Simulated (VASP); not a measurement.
Here is a VASP 6.6.1 calculation.

POSCAR

```
KPt
1.0
    2.9302845032      0.0000000000      0.0000000000
   -1.4651422516      2.5377008201      0.0000000000
    0.0000000000      0.0000000000      5.2787642469
Pt K
1 1
Direct
    0.6666666667      0.3333333333      0.0000000000
    0.0000000000      0.0000000000      0.5000000000
```

The input INCAR.step1:

```
PREC = Accurate
ENCUT = 520
ISMEAR = -1
SIGMA = 0.05
LREAL = F
LASPH = T
NELM = 60
NBANDS = 16
GGA = PE
ALGO = Normal
EDIFF = 1E-4
LWAVE = T
LCHARG = F
```

File INCAR.step2:

```
PREC = Accurate
ENCUT = 520
EDIFF = 1E-7
ISMEAR = -1
SIGMA = 0.05
LREAL = F
LASPH = T
NELM = 60
ALGO = Normal
ISIF = 2
LWAVE = F
LCHARG = F
METAGGA = R2SCAN
LMIXTAU = T
NBANDS = 16
ISTART = 1
```

KPOINTS

```
regular mesh
0
Gamma
  10 10 5
```

Potentials or basis: VASP PAW PBE potentials, release 64 (Pt, K_sv).

Command:

```bash
$ cat potpaw_PBE.64/Pt/POTCAR potpaw_PBE.64/K_sv/POTCAR > POTCAR
$ cp INCAR.step1 INCAR
$ mpirun -np 1 vasp_std > vasp.out
$ cp INCAR.step2 INCAR
$ mpirun -np 1 vasp_std > vasp.out
```

Problem. What does it give for the pressure?

Solution. 2.3 GPa.

Problem. What does it give for the band gap on the k mesh?

Solution. Zero (an odd number of electrons rules out a gap without spin polarisation).

Stress tensor (GPa, compression positive):
```
2.21 0.00 0.00
0.00 2.21 0.00
0.00 0.00 2.44
```

Caveat: the PAW data sets were made with another functional, which shifts forces and pressure a little; spin-orbit coupling is left out, which moves the levels of the heavy elements.

The r2SCAN single point behind this (2 atoms in its input) needed 83 s of wall time on one MPI rank of Intel Xeon 6975P-C. The host was shared with other jobs, which can slow a run.
